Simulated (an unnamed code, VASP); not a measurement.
Br in VASP and in the unnamed code

File INCAR:

```
SYSTEM = Br
ALGO     = Normal         ! electronic algorithm
EDIFF    = 1E-6           ! SCF threshold, eV
ENCUT    = 500            ! plane-wave cutoff, eV
GGA      = LIBXC          ! functional
GGA_COMPAT= .False.      
ISIF     = 2              ! what is computed and relaxed
ISMEAR   = 0              ! smearing method
LASPH    = .True.         ! aspherical terms in the spheres
LCHARG   = .True.         ! write CHGCAR
LIBXC1   = GGA_X_PBE_R  
LIBXC2   = LDA_C_PW     
LNONCOLLINEAR= .True.         ! non-collinear magnetism
LORBIT   = 11             ! projections on sites
LREAL    = .False.        ! projectors in reciprocal space
LVHAR    = .True.       
LWAVE    = .False.        ! write WAVECAR
MAGMOM   = 0 0 0.5        ! initial moments
NBANDS   = 18             ! bands
NELM     = 200            ! most SCF steps
PREC     = Accurate       ! precision mode
SIGMA    = 0.025          ! smearing width, eV
```

KPOINTS

```
k-points
0
Gamma
  10 10 10
  0 0 0
```

The input POSCAR:

```
Br
1.0
   -1.4422240072      1.4422240072      3.6245953657
    1.4422240072     -1.4422240072      3.6245953657
    1.4422240072      1.4422240072     -3.6245953657
Br
1
Direct
    0.0000000000      0.0000000000      0.0000000000
```

Contents of input.yaml:

```yaml
crystal:
  lattice:
    - [-1.4422240072, 1.4422240072, 3.6245953657]
    - [1.4422240072, -1.4422240072, 3.6245953657]
    - [1.4422240072, 1.4422240072, -3.6245953657]
  atoms:
    - { symbol: Br, position: [0.0, 0.0, 0.0], spin: 0.5, spin_axis: [0.0, 0.0, 1.0] }
kpoints:
  mp_grid: { grid: [10, 10, 10] }
scf:
  occupations: { method: gaussian, width: 0.025 }
hamiltonian:
  xc: { exchange: revpbe, correlation: lda }
  pseudopotentials:
    kind: all_electron
    lapw: { basis_error: 0.002 }
    nuclear_model: point
magnetization:
  noncollinear: true
output:
  forces: true
  stress: true
  eigenvalues: true
```

Change from the starting cell: volume scaled by 1.04.

Alike in both runs: task single point; functional revpbe exchange, lda correlation; k mesh 10 × 10 × 10; occupations gaussian, width 0.025 eV; non-collinear spin.

|  | VASP | unnamed code |
| --- | --- | --- |
| version | VASP 6.6.1 | unnamed code |
| potentials or method | VASP PAW PBE potentials, release 64 (Br), cutoff 500 eV | all-electron LAPW, point nuclei |

VASP gave:

| Item | Value |
| --- | --- |
| gap on the k mesh at the Fermi level (eV) | none |
| pressure (GPa) | 5.7 |
| traceless stress, the component that is largest in VASP (GPa) | -1.21 |
| net moment per atom (μB) | 0.00 |

Problem. What did the unnamed code give for the same quantities?

Solution. gap on the k mesh at the Fermi level (eV): none; pressure (GPa): 5.8; traceless stress, the component that is largest in VASP (GPa): -1.23; net moment per atom (μB): 0.00.

VASP's potentials were made for PBE, not for revpbe exchange, lda correlation. A gap of «none» marks a metal or a gap that the smearing closes. The unnamed code ran all-electron here, and VASP with PAW potentials.

Noted on the unnamed code's run: the k mesh is thin for a metal, which can move the energy by tens of meV per atom.

Cost of the runs:

|  | VASP | unnamed code |
| --- | --- | --- |
| wall time | not given | 51 s |
| run on | 1 core | 1 thread |
| processor | Intel Xeon Platinum 8488C (Sapphire Rapids) | Arm Neoverse V2 |
| launch command | `mpirun -np 1 vasp_ncl > vasp.out` | `dft run input.yaml --threads 1 --pin off --max-ram 2560MiB --backend cpu --events-out ev --progress --plain --runs-dir out` |

Each time is that of a single run on a shared host, so it is rough. A run may also have computed things that aren't shown. The unnamed code was a development build.
